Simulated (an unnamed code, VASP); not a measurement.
Al2BAs3: VASP beside the unnamed code

```
Al B As
1.0
    -1.89750    1.89750    8.36130
     1.89750   -1.89750    8.36130
     1.89750    1.89750   -8.36130
Al B As
2 1 3
Direct
  0.65986 0.65986 0.00000
  0.34014 0.34014 0.00000
  0.00000 0.00000 0.00000
  0.56809 0.06809 0.50000
  0.25000 0.75000 0.50000
  0.93191 0.43191 0.50000
```

Alike in both runs: functional PBE; k mesh 6 × 6 × 6; occupations gaussian, width 0.1 eV; no spin polarisation.

The unnamed code relaxed the structure, and its values are those at the end. VASP's run is a single point on that final structure, the one shown.

```csv
,VASP,unnamed code
version,VASP 6.6.1,unnamed code
potentials or method,"VASP PAW PBE potentials, release 64 (Al, B, As)","scalar-relativistic, plane waves, PAW"
plane-wave cutoff (eV),520,420
valence electrons in the cell,24,54
```

|  | VASP | unnamed code | unnamed code less VASP |
| --- | --- | --- | --- |
| gap on the k mesh at the Fermi level (eV) | 0.83 | 0.84 | +0.009 |
| least direct gap on the mesh (eV) | 0.84 | 0.84 | +0.004 |
| pressure (GPa) | 0.5 | 0.3 | -0.22 |
| rms of the force components (eV/Å) | 0.009 | 0.007 | -0.0026 |

With one functional, cell and mesh, what is left measures potentials, basis and numerics. VASP's potentials hold 24 valence electrons a cell and the unnamed code's 54, so a difference there can come from the potentials and not from the codes.

Cost of the runs:

- unnamed code: 49 s of wall time on 1 thread of an Intel Xeon Platinum 8259CL (Skylake/Cascade Lake), started by `dft run input.yaml --threads 1 --pin off --max-ram 2560MiB --backend cpu --events-out ev --progress --plain --runs-dir out`.

Each run was timed once on a host shared with other jobs, which can slow it. The unnamed code's time covers its whole relaxation, of 5 steps. The unnamed code was a development build.
